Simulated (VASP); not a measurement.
# SiC (P6_3mc) in VASP: notebook

The runs below take SiC through relaxation of shape and atoms at fixed volume, with r2SCAN.

All numbers are computed with VASP 6.6.1; they aren't measurements. Logs are shortened: lines on timing, memory, paths and dates and some standing lists are left out, and cuts for length are marked.

### 1 The cell of the first run

The structure is hexagonal, space group P6_3mc (No. 186). The conventional cell has a = 2.950 Å, b = 2.950 Å, c = 9.652 Å, α = 90.00°, β = 90.00°, γ = 120.00°. Si (site symmetry 3m) has 4 C at 1.81 Å within 2.4 Å. Si (site symmetry 3m) has 4 C at 1.80 to 1.81 Å within 2.4 Å. C (site symmetry 3m) has 4 Si at 1.80 to 1.81 Å within 2.4 Å. C (site symmetry 3m) has 4 Si at 1.81 Å within 2.4 Å.

### 2 Relaxation of shape and atoms at fixed volume, r2SCAN (9.09 Å³/atom)

Input file POSCAR:

```
SiC
1.0
    2.9498338870      0.0000000000      0.0000000000
   -1.4749169435      2.5546310831      0.0000000000
    0.0000000000      0.0000000000      9.6520981840
Si C
4 4
Direct
    0.6666666667      0.3333333333      0.9377815177
    0.3333333333      0.6666666667      0.4377815177
    0.0000000000      0.0000000000      0.6879698157
    0.0000000000      0.0000000000      0.1879698157
    0.6666666667      0.3333333333      0.7498109488
    0.3333333333      0.6666666667      0.2498109488
    0.0000000000      0.0000000000      0.5004367178
    0.0000000000      0.0000000000      0.0004367178
```

Input file INCAR.step1:

```
  ALGO = Normal
  EDIFF = 1E-4
  ENCUT = 600
  GGA = PE
  ISMEAR = 0
  LASPH = True
  LCHARG = False
  LREAL = False
  LWAVE = True
  NELM = 100
  PREC = Accurate
  SIGMA = 0.02
```

Input file INCAR.step2:

```
  ALGO = Normal
  EDIFF = 1E-6
  EDIFFG = -0.01
  ENCUT = 600
  IBRION = 2
  ISIF = 4
  ISMEAR = 0
  ISTART = 1
  LASPH = True
  LCHARG = False
  LMIXTAU = True
  LREAL = False
  LWAVE = False
  METAGGA = R2SCAN
  NELM = 100
  NSW = 50
  PREC = Accurate
  SIGMA = 0.02
```

Input file KPOINTS:

```
k-points
0
Gamma
  12 12 4
```

Potentials or basis: VASP PAW PBE potentials, release 64 (Si, C).

Command:

```console
> cat potpaw_PBE.64/Si/POTCAR potpaw_PBE.64/C/POTCAR > POTCAR
> cp INCAR.step1 INCAR
> mpirun -np 1 vasp_std > vasp.out
> cp INCAR.step2 INCAR
> mpirun -np 1 vasp_std > vasp.out
```

OUTCAR:

```text
EDIFF = 1E-6
   EDIFFG = -0.01
   ENCUT = 600
   IBRION = 2
   ISIF = 4
   ISMEAR = 0
   ISTART = 1
   LASPH = True
   LREAL = False
   METAGGA = R2SCAN
   NELM = 100
   NSW = 50
   PREC = Accurate

 ion  position               nearest neighbor table
   1  0.667  0.333  0.938-   8 1.81   8 1.81   8 1.81   5 1.81   3 2.95   3 2.95   3 2.95   4 2.95
                             4 2.95   4 2.95
   2  0.333  0.667  0.438-   7 1.81   7 1.81   7 1.81   6 1.81   4 2.95   4 2.95   4 2.95   3 2.95
                             3 2.95   3 2.95
   3  0.000  0.000  0.688-   5 1.80   5 1.80   5 1.80   7 1.81   1 2.95   1 2.95   1 2.95   2 2.95
                             2 2.95   2 2.95
   4  0.000  0.000  0.188-   6 1.80   6 1.80   6 1.80   8 1.81   2 2.95   2 2.95   2 2.95   1 2.95
                             1 2.95   1 2.95
   5  0.667  0.333  0.750-   3 1.80   3 1.80   3 1.80   1 1.81
   6  0.333  0.667  0.250-   4 1.80   4 1.80   4 1.80   2 1.81
   7  0.000  0.000  0.500-   2 1.81   2 1.81   2 1.81   3 1.81
   8  0.000  0.000  0.000-   1 1.81   1 1.81   1 1.81   4 1.81

  LATTYP: Found a hexagonal cell.
 ALAT       =     2.9498338870
 C/A-ratio  =     3.2720819388

  Lattice vectors:

 A1 = (   2.9498338870,   0.0000000000,   0.0000000000)
 A2 = (  -1.4749169435,   2.5546310831,   0.0000000000)
 A3 = (   0.0000000000,   0.0000000000,   9.6520981840)

Analysis of symmetry for initial positions (statically):
=====================================================================
 Subroutine PRICEL returns:
 Original cell was already a primitive cell.

 Routine SETGRP: Setting up the symmetry group for a
 hexagonal supercell.

 Subroutine GETGRP returns: Found 12 space group operations
 (whereof  6 operations were pure point group operations)
 out of a pool of 24 trial point group operations.

The static configuration has the point symmetry C_3v.
 The point group associated with its full space group is C_6v.

Analysis of symmetry for dynamics (positions and initial velocities):
=====================================================================
 Subroutine PRICEL returns:
 Original cell was already a primitive cell.

 Routine SETGRP: Setting up the symmetry group for a
 hexagonal supercell.

 Subroutine GETGRP returns: Found 12 space group operations
 (whereof  6 operations were pure point group operations)
 out of a pool of 24 trial point group operations.

The dynamic configuration has the point symmetry C_3v.
 The point group associated with its full space group is C_6v.

 Subroutine INISYM returns: Found 12 space group operations
[... 119 lines left out ...]
   PSTRESS=    0.0 pullay stress
   NELECT =      32.0000    total number of electrons
   NUPDOWN=      -1.0000    fix difference up-down
   EMIN   =  10.00;   EMAX   =-10.00  energy-range for DOS
   EFERMI =   0.00;   METHOD = LEGACY
   ISMEAR =     0;   SIGMA  =   0.02  broadening in eV -4-tet -1-fermi 0-gaus
   EFERMI_NEDOS =   21; number of points for ismear=-14 and -15
   IALGO  =     38    algorithm
   IMIX   =      4    mixing-type and parameters
     AMIX     =   0.40;   BMIX     =  1.00
     AMIX_MAG =   1.60;   BMIX_MAG =  1.00
  volume/ion in A,a.u.               =       9.09        61.36
  Fermi-wavevector in a.u.,A,eV,Ry     =   1.245114  2.352924 21.093221  1.550308
  Thomas-Fermi vector in A             =   2.379350
   LORBIT       =      0    0 simple, 1 ext, 2 COOP (PROOUT), +10 PAW based schemes
   METAGGA = R2SCAN    functional components
   LHFCALC =     F    Hartree Fock is set to
   AEXX    =    0.0000 exact exchange contribution
   IVDW    =     0    specifies the selected vdW correction
   LEPSILON=     F    determine dielectric tensor
   LRPA    =     F    only Hartree local field effects (RPA)
 conjugate gradient relaxation of ions
 non-spin polarized calculation
 Gauss-broadening in eV      SIGMA  =   0.02
  energy-cutoff  :      600.00
  volume of cell :       72.74
 maximum number of plane-waves:      2456
 NGX is ok and might be reduce to    24

--------------------------------------- Ionic step        1  -------------------------------------------

 number of electron      32.0000001 magnetization

 Free energy of the ion-electron system (eV)
  ---------------------------------------------------
  ext. energy  EPLUGINS =         0.00000000
  ---------------------------------------------------
  free energy    TOTEN  =       -76.29156620 eV

  energy without entropy =      -76.29156620  energy(sigma->0) =      -76.29156620

------------------------ aborting loop because EDIFF is reached ----------------------------------------

  FORCE on cell =-STRESS in cart. coord.  units (eV):
  Direction    XX          YY          ZZ          XY          YZ          ZX
  --------------------------------------------------------------------------------------
  -------------------------------------------------------------------------------------
  Total       16.6577835     16.6577835     16.5783668      0.0000000      0.0000000      0.0000000
  in kB      366.9275425    366.9275425    365.1781997      0.0000000      0.0000000      0.0000000
  external PRESSURE =     366.3444283 kB  Pullay stress =       0.0000000 kB
[... 71 lines left out ...]
--------------------------------------- Ionic step        3  -------------------------------------------

 number of electron      32.0000001 magnetization

 Free energy of the ion-electron system (eV)
  ---------------------------------------------------
  ext. energy  EPLUGINS =         0.00000000
  ---------------------------------------------------
  free energy    TOTEN  =       -76.29157414 eV

  energy without entropy =      -76.29157414  energy(sigma->0) =      -76.29157414

 E-fermi :   9.6846     XC(G=0): -12.5198

 val. band max:        9.5648001159   @ k =   0.0000   0.0000   0.0000
 cond. band min:      12.2269470679   @ k =   0.5000   0.0000   0.0000
 fundamental gap:      2.6621469520
 Fermi energy:         9.6845525527

 k-point     1 :       0.0000    0.0000    0.0000
  band No.  band energies     occupation
      1      -7.7659      2.00000
      2      -6.4160      2.00000
      3      -6.3712      2.00000
      4      -3.6258      2.00000
      5      -0.0865      2.00000
      6       4.7587      2.00000
[... 565 lines left out ...]
     20      16.1117      0.00000
     21      16.5668      0.00000

 [... further k-points ...]

------------------------ aborting loop because EDIFF is reached ----------------------------------------

  FORCE on cell =-STRESS in cart. coord.  units (eV):
  Direction    XX          YY          ZZ          XY          YZ          ZX
  --------------------------------------------------------------------------------------
  -------------------------------------------------------------------------------------
  Total       16.6322597     16.6322597     16.6277418     -0.0000000      0.0000000     -0.0000000
  in kB      366.3653194    366.3653194    366.2658019     -0.0000000      0.0000000     -0.0000000
  external PRESSURE =     366.3321469 kB  Pullay stress =       0.0000000 kB
[... 23 lines left out ...]
  FREE ENERGIE OF THE ION-ELECTRON SYSTEM (eV)
  ---------------------------------------------------
  free  energy   TOTEN  =       -76.2915741366 eV

  energy  without entropy=      -76.2915741366  energy(sigma->0) =      -76.29157414

 reached required accuracy - stopping structural energy minimisation
```

It took 5.1 min on 1 thread of Intel Xeon 6975P-C (Granite Rapids), shared host; peak memory 0.26 GiB.

What came out:

- Free energy: -76.2916 eV
- Energy gained by relaxing: 0.0 meV/atom
- Ionic steps: 3
- Pressure after relaxing: 36.6 GPa
- Largest force after relaxing: 0.004 eV/Å
- Band gap on the k mesh: 2.66 eV (least direct gap 3.86 eV)

Forces in eV/Å, atoms in the order of the input:
```
Si   0.000  0.000  0.002
Si   0.000  0.000  0.002
Si   0.000  0.000  0.004
Si   0.000  0.000  0.004
C    0.000  0.000 -0.003
C    0.000  0.000 -0.003
C    0.000  0.000 -0.003
C    0.000  0.000 -0.003
```

Final structure:
```cif
data_structure
_symmetry_space_group_name_H-M 'P 1'
_symmetry_Int_Tables_number 1
_cell_length_a 2.9500
_cell_length_b 2.9500
_cell_length_c 9.6510
_cell_angle_alpha 90.000
_cell_angle_beta 90.000
_cell_angle_gamma 120.000
_cell_volume 72.74
loop_
_atom_site_label
_atom_site_type_symbol
_atom_site_fract_x
_atom_site_fract_y
_atom_site_fract_z
_atom_site_occupancy
Si1 Si 0.66667 0.33333 0.93776 1
Si2 Si 0.33333 0.66667 0.43776 1
Si3 Si 0.00000 0.00000 0.68798 1
Si4 Si 0.00000 0.00000 0.18798 1
C1 C 0.66667 0.33333 0.74982 1
C2 C 0.33333 0.66667 0.24982 1
C3 C 0.00000 0.00000 0.50044 1
C4 C 0.00000 0.00000 0.00044 1
```

Caveat: the PAW data sets were made with another functional, which shifts forces and pressure a little. A k mesh can miss the band edges.

### 3 Relaxation of shape and atoms at fixed volume, r2SCAN (9.40 Å³/atom)

This run uses another cell than the first one, of 9.40 Å³/atom.

Input file POSCAR:

```
SiC
1.0
    2.9827345555      0.0000000000      0.0000000000
   -1.4913672778      2.5831238978      0.0000000000
    0.0000000000      0.0000000000      9.7621698760
Si C
4 4
Direct
    0.6666666667      0.3333333333      0.9378156994
    0.3333333333      0.6666666667      0.4378156994
    0.0000000000      0.0000000000      0.6879373597
    0.0000000000      0.0000000000      0.1879373597
    0.6666666667      0.3333333333      0.7497988929
    0.3333333333      0.6666666667      0.2497988929
    0.0000000000      0.0000000000      0.5004470479
    0.0000000000      0.0000000000      0.0004470479
```

Input file INCAR.step1:

```
ALGO = Normal
EDIFF = 1E-4
ENCUT = 600
GGA = PE
ISMEAR = 0
LASPH = True
LCHARG = False
LREAL = False
LWAVE = True
NELM = 100
PREC = Accurate
SIGMA = 0.02
```

Input file INCAR.step2:

```
ALGO = Normal
EDIFF = 1E-6
EDIFFG = -0.01
ENCUT = 600
IBRION = 2
ISIF = 4
ISMEAR = 0
ISTART = 1
LASPH = True
LCHARG = False
LMIXTAU = True
LREAL = False
LWAVE = False
METAGGA = R2SCAN
NELM = 100
NSW = 50
PREC = Accurate
SIGMA = 0.02
```

KPOINTS is that of step 2.

Potentials or basis: VASP PAW PBE potentials, release 64 (Si, C).

Command:

```console
> cat potpaw_PBE.64/Si/POTCAR potpaw_PBE.64/C/POTCAR > POTCAR
> cp INCAR.step1 INCAR
> mpirun -np 1 vasp_std > vasp.out
> cp INCAR.step2 INCAR
> mpirun -np 1 vasp_std > vasp.out
```

Run time: 5.1 min. Hardware: 1 thread of Intel Xeon 6975P-C (Granite Rapids), shared host; peak memory 0.26 GiB.

It converged, with:

```yaml
Free_energy: -76.7717 eV
Energy_gained_by_relaxing: 0.0 meV/atom
Ionic_steps: 3
Pressure_after_relaxing: 25.3 GPa
Largest_force_after_relaxing: 0.004 eV/Å
Band_gap_on_the_k_mesh: 2.65 eV (least direct gap 3.85 eV)
```

Forces in eV/Å, atoms in the order of the input:
```
Si   0.000  0.000  0.000
Si   0.000  0.000  0.000
Si   0.000  0.000  0.004
Si   0.000  0.000  0.004
C    0.000  0.000 -0.001
C    0.000  0.000 -0.001
C    0.000  0.000 -0.003
C    0.000  0.000 -0.003
```

Final structure:
```
Si C
1.0
     2.98292    0.00000    0.00000
    -1.49146    2.58329    0.00000
     0.00000    0.00000    9.76093
Si C
4 4
Direct
  0.66667 0.33333 0.93778
  0.33333 0.66667 0.43778
  0.00000 0.00000 0.68795
  0.00000 0.00000 0.18795
  0.66667 0.33333 0.74982
  0.33333 0.66667 0.24982
  0.00000 0.00000 0.50045
  0.00000 0.00000 0.00045
```

Levels at points of the mesh, in eV from the valence-band top:
```csv
k point,band 14,band 15,band 16,band 17,band 18,band 19
"(0.00, 0.00, 0.00)",-0.05,0.00,0.00,6.56,7.14,7.83
"(0.50, 0.00, 0.00)",-2.42,-1.71,-1.20,2.65,2.88,5.04
"(0.00, 0.00, 0.50)",-0.22,-0.22,-0.22,6.77,6.77,8.19
"(0.50, 0.00, 0.50)",-2.70,-1.68,-1.68,3.14,3.14,4.97
```

Caveat: the PAW data sets were made with another functional, which shifts forces and pressure a little. A k mesh can miss the band edges.

### 4 Relaxation of shape and atoms at fixed volume, r2SCAN (9.71 Å³/atom)

This run uses another cell than the first one, of 9.71 Å³/atom.

Input file POSCAR:

```
SiC
1.0
    3.0149994142      0.0000000000      0.0000000000
   -1.5074997071      2.6110660851      0.0000000000
    0.0000000000      0.0000000000      9.8693276909
Si C
4 4
Direct
    0.6666666667      0.3333333333      0.9378326366
    0.3333333333      0.6666666667      0.4378326366
    0.0000000000      0.0000000000      0.6879166719
    0.0000000000      0.0000000000      0.1879166719
    0.6666666667      0.3333333333      0.7497966996
    0.3333333333      0.6666666667      0.2497966996
    0.0000000000      0.0000000000      0.5004529919
    0.0000000000      0.0000000000      0.0004529919
```

INCAR.step1 is that of step 3.

Changes to INCAR.step2 since step 3:

```diff
@@ -1,3 +1,3 @@
 ALGO = Normal
-EDIFF = 1E-6
+EDIFF = 1E-7
 EDIFFG = -0.01
```

KPOINTS is that of step 3.

Potentials or basis: VASP PAW PBE potentials, release 64 (Si, C).

Command:

```console
> cat potpaw_PBE.64/Si/POTCAR potpaw_PBE.64/C/POTCAR > POTCAR
> cp INCAR.step1 INCAR
> mpirun -np 1 vasp_std > vasp.out
> cp INCAR.step2 INCAR
> mpirun -np 1 vasp_std > vasp.out
```

OUTCAR:

```text
EDIFF = 1E-7
   EDIFFG = -0.01
   ENCUT = 600
   IBRION = 2
   ISIF = 4
   ISMEAR = 0
   ISTART = 1
   LASPH = True
   LREAL = False
   METAGGA = R2SCAN
   NELM = 100
   NSW = 50
   PREC = Accurate

 ion  position               nearest neighbor table
   1  0.667  0.333  0.938-   8 1.85   8 1.85   8 1.85   5 1.86   3 3.02   3 3.02   3 3.02   4 3.02
                             4 3.02   4 3.02
   2  0.333  0.667  0.438-   7 1.85   7 1.85   7 1.85   6 1.86   4 3.02   4 3.02   4 3.02   3 3.02
                             3 3.02   3 3.02
   3  0.000  0.000  0.688-   5 1.84   5 1.84   5 1.84   7 1.85   1 3.02   1 3.02   1 3.02   2 3.02
                             2 3.02   2 3.02
   4  0.000  0.000  0.188-   6 1.84   6 1.84   6 1.84   8 1.85   2 3.02   2 3.02   2 3.02   1 3.02
                             1 3.02   1 3.02
   5  0.667  0.333  0.750-   3 1.84   3 1.84   3 1.84   1 1.86
   6  0.333  0.667  0.250-   4 1.84   4 1.84   4 1.84   2 1.86
   7  0.000  0.000  0.500-   2 1.85   2 1.85   2 1.85   3 1.85
   8  0.000  0.000  0.000-   1 1.85   1 1.85   1 1.85   4 1.85

  LATTYP: Found a hexagonal cell.
 ALAT       =     3.0149994142
 C/A-ratio  =     3.2734094887

  Lattice vectors:

 A1 = (   3.0149994142,   0.0000000000,   0.0000000000)
 A2 = (  -1.5074997071,   2.6110660851,   0.0000000000)
 A3 = (   0.0000000000,   0.0000000000,   9.8693276909)

Analysis of symmetry for initial positions (statically):
[... 195 lines left out ...]
  -------------------------------------------------------------------------------------
  Total        7.5078690      7.5078690      7.4487079      0.0000000      0.0000000      0.0000000
  in kB      154.8226881    154.8226881    153.6027045      0.0000000      0.0000000      0.0000000
  external PRESSURE =     154.4160269 kB  Pullay stress =       0.0000000 kB
[... 71 lines left out ...]
--------------------------------------- Ionic step        3  -------------------------------------------

 number of electron      31.9999999 magnetization

 Free energy of the ion-electron system (eV)
  ---------------------------------------------------
  ext. energy  EPLUGINS =         0.00000000
  ---------------------------------------------------
  free energy    TOTEN  =       -77.08798925 eV

  energy without entropy =      -77.08798925  energy(sigma->0) =      -77.08798925

 E-fermi :   8.9290     XC(G=0): -12.2166

 val. band max:        8.7766599410   @ k =   0.0000   0.0000   0.0000
 cond. band min:      11.4148904122   @ k =   0.5000   0.0000   0.0000
 fundamental gap:      2.6382304713
 Fermi energy:         8.9289867280

 k-point     1 :       0.0000    0.0000    0.0000
  band No.  band energies     occupation
      1      -7.9988      2.00000
      2      -6.7180      2.00000
      3      -6.6768      2.00000
      4      -4.1285      2.00000
      5      -0.4823      2.00000
      6       4.0952      2.00000
[... 565 lines left out ...]
     20      15.0398      0.00000
     21      15.4034      0.00000

 [... further k-points ...]

------------------------ aborting loop because EDIFF is reached ----------------------------------------

  FORCE on cell =-STRESS in cart. coord.  units (eV):
  Direction    XX          YY          ZZ          XY          YZ          ZX
  --------------------------------------------------------------------------------------
  -------------------------------------------------------------------------------------
  Total        7.4860271      7.4860271      7.4905589      0.0000000      0.0000000      0.0000000
  in kB      154.3722779    154.3722779    154.4657288      0.0000000      0.0000000      0.0000000
  external PRESSURE =     154.4034282 kB  Pullay stress =       0.0000000 kB
[... 23 lines left out ...]
  FREE ENERGIE OF THE ION-ELECTRON SYSTEM (eV)
  ---------------------------------------------------
  free  energy   TOTEN  =       -77.0879892494 eV

  energy  without entropy=      -77.0879892494  energy(sigma->0) =      -77.08798925

 reached required accuracy - stopping structural energy minimisation
```

It took 5.1 min on 1 thread of Intel Xeon 6975P-C (Granite Rapids), shared host; peak memory 0.27 GiB.

Results:

```yaml
Free_energy: -77.0880 eV
Energy_gained_by_relaxing: 0.0 meV/atom
Ionic_steps: 3
Pressure_after_relaxing: 15.4 GPa
Band_gap_on_the_k_mesh: 2.64 eV (least direct gap 3.83 eV)
```

Forces in eV/Å, atoms in the order of the input:
```
Si   0.000  0.000  0.000
Si   0.000  0.000  0.000
Si   0.000  0.000  0.003
Si   0.000  0.000  0.003
C    0.000  0.000  0.000
C    0.000  0.000  0.000
C    0.000  0.000 -0.002
C    0.000  0.000 -0.002
```

Final structure:
```
Si C
1.0
     3.01515    0.00000    0.00000
    -1.50757    2.61119    0.00000
     0.00000    0.00000    9.86837
Si C
4 4
Direct
  0.66667 0.33333 0.93780
  0.33333 0.66667 0.43780
  0.00000 0.00000 0.68793
  0.00000 0.00000 0.18793
  0.66667 0.33333 0.74982
  0.33333 0.66667 0.24982
  0.00000 0.00000 0.50045
  0.00000 0.00000 0.00045
```

Caveat: the PAW data sets were made with another functional, which shifts forces and pressure a little. A k mesh can miss the band edges.

### 5 Summary

```tsv
cell	gap on the mesh (eV)	pressure (GPa)
relaxed from a = 2.950, b = 2.950, c = 9.652 Å, angles 90.0, 90.0, 120.0°, 8 atoms, atomic positions A	2.66	36.6
relaxed from a = 2.983, b = 2.983, c = 9.762 Å, angles 90.0, 90.0, 120.0°, 8 atoms, atomic positions A	2.65	25.3
relaxed from a = 3.015, b = 3.015, c = 9.869 Å, angles 90.0, 90.0, 120.0°, 8 atoms, atomic positions B	2.64	15.4
```

Alike in all rows: task relaxation of shape and atoms at fixed volume; level r2SCAN; potentials or basis VASP PAW PBE potentials, release 64 (Si, C); no spin polarisation; k mesh 12 × 12 × 4; cutoff (eV) 600; smearing gaussian 0.02 eV.

Caveats: the PAW data sets were made with another functional, which shifts forces and pressure a little.

Total energies depend on the potentials used, so only differences within one code and one set of settings carry meaning.
